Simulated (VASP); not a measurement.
# LiCl (Fm-3m) in VASP: single point with PBE

Aim: the single point of LiCl with PBE.

Everything below comes from runs of VASP 6.6.1. Logs are shortened: lines on timing, memory, paths and dates and some standing lists are left out, and cuts for length are marked.

## (1) The cell of the first run

The structure is cubic, space group Fm-3m (No. 225). Conventional cell: a = 5.312 Å, b = 5.312 Å, c = 5.312 Å, α = 90.00°, β = 90.00°, γ = 90.00°. Li (site symmetry m-3m) has 6 Cl at 2.66 Å within 3.5 Å. Within 3.5 Å of Cl (site symmetry m-3m) lie 6 Li at 2.66 Å.

## (2) Single point, PBE

POSCAR reads:

```
LiCl
1.0
    0.0000000000      2.6557960000      2.6557960000
    2.6557960000      0.0000000000      2.6557960000
    2.6557960000      2.6557960000      0.0000000000
Li Cl
1 1
Direct
    0.0000000000      0.0000000000      0.0000000000
    0.5000000000      0.5000000000      0.5000000000
```

INCAR.step1 reads:

```
SYSTEM = LiCl
PREC     = Accurate       ! precision mode
ENCUT    = 650            ! plane-wave cutoff, eV
EDIFF    = 1E-6           ! SCF threshold, eV
ISMEAR   = -1             ! smearing method
SIGMA    = 0.1357         ! smearing width, eV
LREAL    = .False.        ! projectors in reciprocal space
LASPH    = .True.         ! aspherical terms in the spheres
NELM     = 120            ! most SCF steps
ALGO     = Normal         ! electronic algorithm
ISIF     = 2              ! what is computed and relaxed
LWAVE    = .False.        ! write WAVECAR
LCHARG   = .True.         ! write CHGCAR
GGA      = PE             ! functional
NBANDS   = 12             ! bands
GGA_COMPAT= .False.      
NEDOS    = 2001           ! points of the DOS
LORBIT   = 11             ! projections on sites
```

KPOINTS.step1 reads:

```
Automatic mesh
0
Gamma
  8 8 8
  0 0 0
```

INCAR.step2 reads:

```
SYSTEM = LiCl
PREC     = Accurate       ! precision mode
ENCUT    = 650            ! plane-wave cutoff, eV
EDIFF    = 1E-6           ! SCF threshold, eV
ISMEAR   = -5             ! smearing method
SIGMA    = 0.1357         ! smearing width, eV
LREAL    = .False.        ! projectors in reciprocal space
LASPH    = .True.         ! aspherical terms in the spheres
NELM     = 120            ! most SCF steps
ALGO     = Normal         ! electronic algorithm
ISIF     = 2              ! what is computed and relaxed
LWAVE    = .False.        ! write WAVECAR
LCHARG   = .False.        ! write CHGCAR
GGA      = PE             ! functional
LORBIT   = 11             ! projections on sites
NEDOS    = 2001           ! points of the DOS
ICHARG   = 11             ! starting density
GGA_COMPAT= .False.
```

KPOINTS.step2 reads:

```
Automatic mesh
0
Gamma
  12 12 12
  0 0 0
```

Potentials or basis: VASP PAW PBE potentials, release 64 (Li_sv, Cl).

On the command line:

```sh
> cat potpaw_PBE.64/Li_sv/POTCAR potpaw_PBE.64/Cl/POTCAR > POTCAR
> cp INCAR.step1 INCAR
> cp KPOINTS.step1 KPOINTS
> mpirun -np 1 vasp_std > vasp.out
> cp INCAR.step2 INCAR
> cp KPOINTS.step2 KPOINTS
> mpirun -np 1 vasp_std > vasp.out
```

OUTCAR:

```text
SYSTEM = LiCl
   PREC = Accurate
   ENCUT = 650
   EDIFF = 1E-6
   ISMEAR = -5
   LREAL = .False.
   LASPH = .True.
   NELM = 120
   ISIF = 2
   GGA = PE
   LORBIT = 11
   ICHARG = 11

 ion  position               nearest neighbor table
   1  0.000  0.000  0.000-
   2  0.500  0.500  0.500-

  LATTYP: Found a face centered cubic cell.
 ALAT       =     5.3115920000

  Lattice vectors:

 A1 = (   0.0000000000,   2.6557960000,   2.6557960000)
 A2 = (   2.6557960000,   0.0000000000,   2.6557960000)
 A3 = (   2.6557960000,   2.6557960000,   0.0000000000)

Analysis of symmetry for initial positions (statically):
=====================================================================
 Subroutine PRICEL returns:
 Original cell was already a primitive cell.

 Routine SETGRP: Setting up the symmetry group for a
 face centered cubic supercell.

 Subroutine GETGRP returns: Found 48 space group operations
 (whereof 48 operations were pure point group operations)
 out of a pool of 48 trial point group operations.

The static configuration has the point symmetry O_h .

Analysis of symmetry for dynamics (positions and initial velocities):
=====================================================================
 Subroutine PRICEL returns:
 Original cell was already a primitive cell.

 Routine SETGRP: Setting up the symmetry group for a
 face centered cubic supercell.

 Subroutine GETGRP returns: Found 48 space group operations
 (whereof 48 operations were pure point group operations)
 out of a pool of 48 trial point group operations.

The dynamic configuration has the point symmetry O_h .

 Subroutine INISYM returns: Found 48 space group operations
 (whereof 48 operations are pure point group operations),
 and found     1 'primitive' translations

----------------------------------------------------------------------------------------

                                     Primitive cell

  volume of cell :      37.4640

  direct lattice vectors                    reciprocal lattice vectors
     0.000000000  2.655796000  2.655796000    -0.188267472  0.188267472  0.188267472
     2.655796000  0.000000000  2.655796000     0.188267472 -0.188267472  0.188267472
     2.655796000  2.655796000  0.000000000     0.188267472  0.188267472 -0.188267472

  length of vectors
     3.755862722  3.755862722  3.755862722     0.326088828  0.326088828  0.326088828

  position of ions in fractional coordinates (direct lattice)
     0.000000000  0.000000000  0.000000000
     0.500000000  0.500000000  0.500000000

  ion indices of the primitive-cell ions
   primitive index   ion index
                 1           1
                 2           2

----------------------------------------------------------------------------------------

 KPOINTS: Automatic mesh

Automatic generation of k-mesh.
 Grid dimensions read from file:
 generate k-points for:   12   12   12

 Generating k-lattice:

  Cartesian coordinates                     Fractional coordinates (reciprocal lattice)
    -0.015688956  0.015688956  0.015688956     0.083333333  0.000000000  0.000000000
     0.015688956 -0.015688956  0.015688956     0.000000000  0.083333333  0.000000000
     0.015688956  0.015688956 -0.015688956     0.000000000  0.000000000  0.083333333

  Length of vectors
     0.027174069  0.027174069  0.027174069

  Shift w.r.t. Gamma in fractional coordinates (k-lattice)
     0.000000000  0.000000000  0.000000000

 TETIRR: Found    247 inequivalent tetrahedra from    10368

 Subroutine IBZKPT returns following result:
 ===========================================

 Found     72 irreducible k-points:

 Following reciprocal coordinates:
            Coordinates               Weight
  0.000000  0.000000  0.000000      1.000000
  0.083333  0.000000  0.000000      8.000000
  0.166667  0.000000  0.000000      8.000000
  0.250000  0.000000  0.000000      8.000000
  0.333333  0.000000  0.000000      8.000000
  0.416667  0.000000  0.000000      8.000000
[... 16 lines left out ...]
  0.500000  0.166667  0.000000     24.000000
 -0.416667  0.166667  0.000000     24.000000
 [... further k-points ...]
   k-points           NKPTS =     72   k-points in BZ     NKDIM =     72   number of bands    NBANDS=      9
   number of dos      NEDOS =   2001   number of ions     NIONS =      2
   total plane-waves  NPLWV =  32768
   dimension x,y,z NGX =    32 NGY =   32 NGZ =   32
   dimension x,y,z NGXF=    64 NGYF=   64 NGZF=   64
   ions per type =               1   1
   NGX,Y,Z   is equivalent  to a cutoff of  14.16, 14.16, 14.16 a.u.
   NGXF,Y,Z  is equivalent  to a cutoff of  28.33, 28.33, 28.33 a.u.
 SYSTEM =  LiCl
   PREC   = accura    normal or accurate (medium, high low for compatibility)
   ISTART =      0    job   : 0-new  1-cont  2-samecut
   ICHARG =     11    charge: 1-file 2-atom 10-const
   ISPIN  =      1    spin polarized calculation?
   LNONCOLLINEAR =      F non collinear calculations
   LSORBIT =      F    spin-orbit coupling
   LASPH  =      T    aspherical Exc in radial PAW
   ENCUT  =  650.0 eV  47.77 Ry    6.91 a.u.   7.81  7.81  7.81*2*pi/ulx,y,z
   NELM   =    120;   NELMIN=  2; NELMDL=  0     # of ELM steps
   EDIFF  = 0.1E-05   stopping-criterion for ELM
   LREAL  =      F    real-space projection
[... 7 lines left out ...]
   TEBEG  =    0.0;   TEEND  =   0.0 temperature during run
   PSTRESS=    0.0 pullay stress
   NELECT =      10.0000    total number of electrons
   NUPDOWN=      -1.0000    fix difference up-down
   EMIN   =  10.00;   EMAX   =-10.00  energy-range for DOS
   EFERMI =   0.00;   METHOD = LEGACY
   ISMEAR =    -5;   SIGMA  =   0.14  broadening in eV -4-tet -1-fermi 0-gaus
   EFERMI_NEDOS =   21; number of points for ismear=-14 and -15
   IALGO  =     38    algorithm
   IMIX   =      4    mixing-type and parameters
     AMIX     =   0.40;   BMIX     =  1.00
     AMIX_MAG =   1.60;   BMIX_MAG =  1.00
  volume/ion in A,a.u.               =      18.73       126.41
  Fermi-wavevector in a.u.,A,eV,Ry     =   1.054072  1.991907 15.116984  1.111067
  Thomas-Fermi vector in A             =   2.189218
   LORBIT       =     11    0 simple, 1 ext, 2 COOP (PROOUT), +10 PAW based schemes
   GGA     = PE    functional components
   LHFCALC =     F    Hartree Fock is set to
   AEXX    =    0.0000 exact exchange contribution
   IVDW    =     0    specifies the selected vdW correction
   LEPSILON=     F    determine dielectric tensor
   LRPA    =     F    only Hartree local field effects (RPA)
 non-spin polarized calculation
 Fermi weights with tetrahedron method with Bloechl corrections
  energy-cutoff  :      650.00
  volume of cell :       37.46
 maximum number of plane-waves:      1424

 number of electron       9.9999998 magnetization

 Free energy of the ion-electron system (eV)
  ---------------------------------------------------
  ext. energy  EPLUGINS =         0.00000000
  ---------------------------------------------------
  free energy    TOTEN  =        -7.35785238 eV

  energy without entropy =       -7.35785238  energy(sigma->0) =       -7.35785238

 E-fermi :  -0.1276     XC(G=0):  -8.2868

 val. band max:       -0.1525899251   @ k =  -0.0833   0.0833   0.0000
 cond. band min:       5.6285964113   @ k =   0.0000   0.0000   0.0000
 fundamental gap:      5.7811863364
 Fermi energy:        -0.1275616703

 k-point     1 :       0.0000    0.0000    0.0000
  band No.  band energies     occupation
      1     -43.8837      2.00000
      2     -13.2155      2.00000
      3      -0.1545      2.00000
      4      -0.1545      2.00000
      5      -0.1545      2.00000
      6       5.6286      0.00000
      7      11.6782      0.00000
      8      11.6782      0.00000
      9      11.6782      0.00000

 k-point     2 :       0.0833    0.0000    0.0000
  band No.  band energies     occupation
      1     -43.8836      2.00000
      2     -13.1883      2.00000
      3      -0.3706      2.00000
      4      -0.1701      2.00000
      5      -0.1701      2.00000
      6       5.8489      0.00000
      7      11.2022      0.00000
      8      11.6714      0.00000
      9      11.6714      0.00000

 k-point     3 :       0.1667    0.0000    0.0000
  band No.  band energies     occupation
      1     -43.8833      2.00000
      2     -13.1124      2.00000
      3      -0.8968      2.00000
      4      -0.2118      2.00000
      5      -0.2118      2.00000
      6       6.3260      0.00000
      7      10.5493      0.00000
      8      11.1483      0.00000
      9      11.1483      0.00000

 k-point     4 :       0.2500    0.0000    0.0000
  band No.  band energies     occupation
      1     -43.8829      2.00000
      2     -13.0047      2.00000
      3      -1.5167      2.00000
      4      -0.2664      2.00000
      5      -0.2664      2.00000
      6       6.6676      0.00000
      7      10.3779      0.00000
      8      10.3779      0.00000
      9      10.3932      0.00000

 k-point     5 :       0.3333    0.0000    0.0000
  band No.  band energies     occupation
      1     -43.8825      2.00000
      2     -12.8919      2.00000
      3      -2.0659      2.00000
      4      -0.3185      2.00000
      5      -0.3185      2.00000
      6       6.6758      0.00000
      7       9.7723      0.00000
      8       9.7723      0.00000
      9      10.8440      0.00000

 k-point     6 :       0.4167    0.0000    0.0000
  band No.  band energies     occupation
      1     -43.8823      2.00000
      2     -12.8057      2.00000
      3      -2.4378      2.00000
      4      -0.3552      2.00000
      5      -0.3552      2.00000
      6       6.5490      0.00000
      7       9.3976      0.00000
      8       9.3976      0.00000
      9      11.4842      0.00000
[... 169 lines left out ...]
 k-point    21 :       0.3333    0.1667    0.0000
  band No.  band energies     occupation
      1     -43.8825      2.00000
      2     -12.8898      2.00000
      3      -1.7525      2.00000
      4      -0.6001      2.00000
      5      -0.5776      2.00000
      6       7.5661      0.00000
      7       9.3104      0.00000
      8       9.7922      0.00000
      9      11.0015      0.00000

 k-point    22 :       0.4167    0.1667    0.0000
  band No.  band energies     occupation
      1     -43.8822      2.00000
      2     -12.7925      2.00000
      3      -2.1538      2.00000
      4      -0.7494      2.00000
      5      -0.5980      2.00000
      6       7.5140      0.00000
      7       9.0733      0.00000
      8      10.3469      0.00000
      9      10.4401      0.00000

 k-point    23 :       0.5000    0.1667    0.0000
  band No.  band energies     occupation
      1     -43.8820      2.00000
      2     -12.7300      2.00000
      3      -2.3834      2.00000
      4      -0.8953      2.00000
      5      -0.5654      2.00000
      6       7.3777      0.00000
      7       9.0361      0.00000
      8      10.0029      0.00000
      9      11.0270      0.00000

 k-point    24 :      -0.4167    0.1667    0.0000
  band No.  band energies     occupation
      1     -43.8820      2.00000
      2     -12.7222      2.00000
      3      -2.3992      2.00000
      4      -0.9957      2.00000
      5      -0.4874      2.00000
      6       7.3351      0.00000
      7       9.1790      0.00000
      8       9.7501      0.00000
      9      11.1967      0.00000

 [... further k-points ...]
[... 5 lines left out ...]
  --------------------------------------------------------------------------------------
  -------------------------------------------------------------------------------------
  Total       -0.5850995     -0.5850995     -0.5850995     -0.0000000     -0.0000000      0.0000000
  in kB      -25.0222391    -25.0222391    -25.0222391     -0.0000000     -0.0000000      0.0000000
  external PRESSURE =     -25.0222391 kB  Pullay stress =       0.0000000 kB

 VOLUME and BASIS-vectors are now :
 -----------------------------------------------------------------------------
  energy-cutoff  :      650.00
  volume of cell :       37.46
      direct lattice vectors                 reciprocal lattice vectors
     0.000000000  2.655796000  2.655796000    -0.188267472  0.188267472  0.188267472
     2.655796000  0.000000000  2.655796000     0.188267472 -0.188267472  0.188267472
     2.655796000  2.655796000  0.000000000     0.188267472  0.188267472 -0.188267472

 POSITION                                       TOTAL-FORCE (eV/Angst)
 -----------------------------------------------------------------------------------
      0.00000      0.00000      0.00000         0.000000      0.000000     -0.000000
      2.65580      2.65580      2.65580        -0.000000     -0.000000      0.000000
 -----------------------------------------------------------------------------------
    total drift:                               -0.000000     -0.000000      0.000000

  FREE ENERGIE OF THE ION-ELECTRON SYSTEM (eV)
  ---------------------------------------------------
  free  energy   TOTEN  =        -7.3578523758 eV

  energy  without entropy=       -7.3578523758  energy(sigma->0) =       -7.35785238

 total charge

# of ion       s       p       d       tot
------------------------------------------
    1        2.002   0.027   0.000   2.029
    2        1.589   3.571   0.000   5.160
--------------------------------------------------
tot          3.591   3.598   0.000   7.189
```

Wall time 57 s (1 thread of Intel Xeon 8259CL, shared host); peak memory 0.18 GiB.

Results:

| Item | Value |
| --- | --- |
| Valence electrons inside the program's atomic spheres | Li 2.03; Cl 5.16 |
